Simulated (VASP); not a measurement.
Wanted: the native input for a VASP 6.6.1 run.

- Task: single point
- Functional: PBE
- Potentials or basis: VASP PAW PBE potentials, release 64 (Be, Se, O)
- Cutoff: 520 eV
- k mesh: 6 × 6 × 4
- Occupations: gaussian, width 0.02 eV
- Spin: no spin polarisation
- Dipole correction: no
- Further INCAR settings: ALGO = Normal; EDIFF = 1e-07; NBANDS = 44

The structure of BeSeO4 lies in POSCAR:

```
BeSeO4
1.0
    4.8514348834     -0.0000404423     -0.0000848227
   -2.3490124796      4.2469848408     -0.0009400466
   -0.1938880053     -0.3714869213      8.1157921309
Be Se O
2 2 8
Direct
    0.6291807230      0.2947336067      0.0776172564
    0.3717515268      0.7116926307      0.5788238499
    0.7042242394      0.3726733965      0.4531652900
    0.2917161299      0.6241754522      0.9503706564
    0.7423169573      0.2599263630      0.2642019297
    0.3196603667      0.9715861632      0.0018070601
    0.5235005813      0.5667090992      0.0829050057
    0.9148773312      0.3526301409      0.9544950694
    0.0354468216      0.6883039628      0.5230704912
    0.4220386367      0.4733566316      0.4498010416
    0.6384386687      0.0852865791      0.5787537225
    0.4068480171      0.5989259742      0.7627526273
```

One way to write it, as run:

INCAR

```
PREC = Accurate ; ENCUT = 520
EDIFF = 1E-7 ; ISMEAR = 0
SIGMA = 0.02 ; LREAL = False
LASPH = True ; NELM = 80
ALGO = Normal ; ISIF = 2
LWAVE = False ; LCHARG = False
GGA = PE ; NBANDS = 44
LUSENCCL = False
```

KPOINTS

```
Automatic mesh
0
Gamma
  6 6 4
```

Potentials or basis: VASP PAW PBE potentials, release 64 (Be, Se, O).

Command:

```console
$ cat potpaw_PBE.64/Be/POTCAR potpaw_PBE.64/Se/POTCAR potpaw_PBE.64/O/POTCAR > POTCAR
$ mpirun -np 1 vasp_std > vasp.out
```

It gave:

- Pressure: 1.0 GPa
- Largest force: 0.261 eV/Å
- Band gap on the k mesh: 3.91 eV (least direct gap 4.01 eV)

Wall time 6 min on 1 × NVIDIA H100 80GB with 1 thread of AMD EPYC 7R13 Processor (Zen 3), on a shared host, peak memory 1.6 GiB.
